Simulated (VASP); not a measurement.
Here is a VASP 6.6.1 calculation.

Contents of INCAR:

```
PREC     = Accurate       # precision mode
ENCUT    = 500            # plane-wave cutoff, eV
EDIFF    = 1E-6           # SCF threshold, eV
ISMEAR   = -1             # smearing method
SIGMA    = 0.1            # smearing width, eV
LREAL    = False          # projectors in reciprocal space
LASPH    = True           # aspherical terms in the spheres
NELM     = 120            # most SCF steps
ALGO     = Normal         # electronic algorithm
ISIF     = 2              # what is computed and relaxed
LWAVE    = False          # write WAVECAR
LCHARG   = False          # write CHGCAR
GGA      = CA             # functional
NBANDS   = 20             # bands
GGA_COMPAT= False
```

Contents of KPOINTS:

```
regular mesh
0
Gamma
  14 14 11
```

File POSCAR:

```
Ga
1.0
    1.3560261935     -3.8729045446     -0.0407396535
    1.3560261935      3.8729045446     -0.0407396535
   -0.2132505211      0.0000000000      3.3071745849
Ga
2
Direct
    0.8660623420      0.1339376580      0.2500000000
    0.1339376580      0.8660623420      0.7500000000
```

Potentials or basis: VASP PAW LDA potentials, release 64 (Ga_d).

Run with:

```bash
$ cat potpaw_LDA.64/Ga_d/POTCAR > POTCAR
$ mpirun -np 1 vasp_std > vasp.out
```

Task: Estimate the band gap on the k mesh.

Result: Zero (bands 13 and 14 overlap by 7.90 eV).

Task: Predict the largest force.

Result: 0.010 eV/Å.

Task: Estimate the pressure.

Result: 0.1 GPa.

Forces in eV/Å, atoms in the order of the input:
```
Ga   0.000 -0.010  0.000
Ga   0.000  0.010  0.000
```

Time and hardware: the LDA single point behind this (2 atoms in its input) took 5.6 min of wall time on one MPI rank of virtual AMD Turin. The host was shared with other jobs.
